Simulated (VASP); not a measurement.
A run of VASP 6.6.1 is set up as follows.

The input INCAR:

```
SYSTEM = Yb3BP3
  ALGO = Normal
  EDIFF = 1E-7
  ENCUT = 520
  GGA = PE
  ISIF = 2
  ISMEAR = 0
  LASPH = .True.
  LCHARG = .False.
  LREAL = .False.
  LWAVE = .False.
  NBANDS = 54
  NELM = 80
  PREC = Accurate
  SIGMA = 0.1
```

The input KPOINTS:

```
k-points
0
Gamma
  8 8 8
  0 0 0
```

The input POSCAR:

```
Yb3BP3
1.0
    5.3336117621      0.0000000000      0.0000000000
    0.0000000000      5.3336117621      0.0000000000
    0.0000000000      0.0000000000      5.3336117621
Yb B P
3 1 3
Direct
    0.5000000000      0.5000000000      0.0000000000
    0.0000000000      0.5000000000      0.5000000000
    0.5000000000      0.0000000000      0.5000000000
    0.5000000000      0.5000000000      0.5000000000
    0.5000000000      0.0000000000      0.0000000000
    0.0000000000      0.5000000000      0.0000000000
    0.0000000000      0.0000000000      0.5000000000
```

Potentials or basis: VASP PAW PBE potentials, release 64 (Yb, B, P).

The run is started by

```sh
$ cat potpaw_PBE.64/Yb/POTCAR potpaw_PBE.64/B/POTCAR potpaw_PBE.64/P/POTCAR > POTCAR
$ mpirun -np 1 vasp_std > vasp.out
```

(1) Predict the band gap on the k mesh.

(2) Predict the pressure.

Results:

(1) zero (bands 45 and 46 overlap by 1.21 eV).

(2) 4.1 GPa.

Caveat: the cell stands under pressure; spin-orbit coupling is left out, which moves the levels of the heavy elements.

Cost: the PBE single point behind this (7 atoms in its input) needed 49 min of wall time on one MPI rank of Intel Xeon 8259CL. The host was shared with other jobs, which can slow a run.
